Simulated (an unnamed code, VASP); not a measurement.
## One calculation of TiNi, two programs

```
CELL_PARAMETERS angstrom
2.73580 0.00000 0.00000
0.00000 2.73580 0.00000
0.00000 0.00000 3.58141
ATOMIC_POSITIONS crystal
Ni 0.00000 0.00000 0.00000
Ti 0.50000 0.50000 0.50000
```

Alike in both runs: task single point; functional PBEsol; k mesh 10 × 10 × 8; occupations fermi-dirac, width 0.05 eV; collinear spin.

```csv
,VASP,unnamed code
version,VASP 6.6.1,unnamed code
potentials or method,"VASP PAW PBE potentials, release 64 (Ni, Ti_sv), cutoff 520 eV","all-electron LAPW, scalar-relativistic"
```

The unnamed code gave:

| Property | Result |
| --- | --- |
| gap on the k mesh at the Fermi level (eV) | none |
| pressure (GPa) | -6.3 |
| traceless stress, the component that is largest in VASP (GPa) | -1.70 |
| net moment per atom (μB) | 0.00 |

**Question.** Which values does VASP return?

**Answer.** gap on the k mesh at the Fermi level (eV): none; pressure (GPa): -6.3; traceless stress, the component that is largest in VASP (GPa): -1.83; net moment per atom (μB): 0.00.

VASP's potentials were made for PBE, not for PBEsol. A gap of «none» marks a metal or a gap that the smearing closes. The unnamed code ran all-electron here, and VASP with PAW potentials.

Time and hardware:

- unnamed code: 36 s of wall time on 2 threads of an Arm Neoverse V1, started by `dft run input.yaml --threads 2 --pin off --max-ram 6144MiB --backend cpu --events-out ev --progress --plain --runs-dir out`.

Each time is that of a single run on a shared host, so it is rough. A time includes anything else that the run computed. The unnamed code was a development build. These times show the scale of the cost.
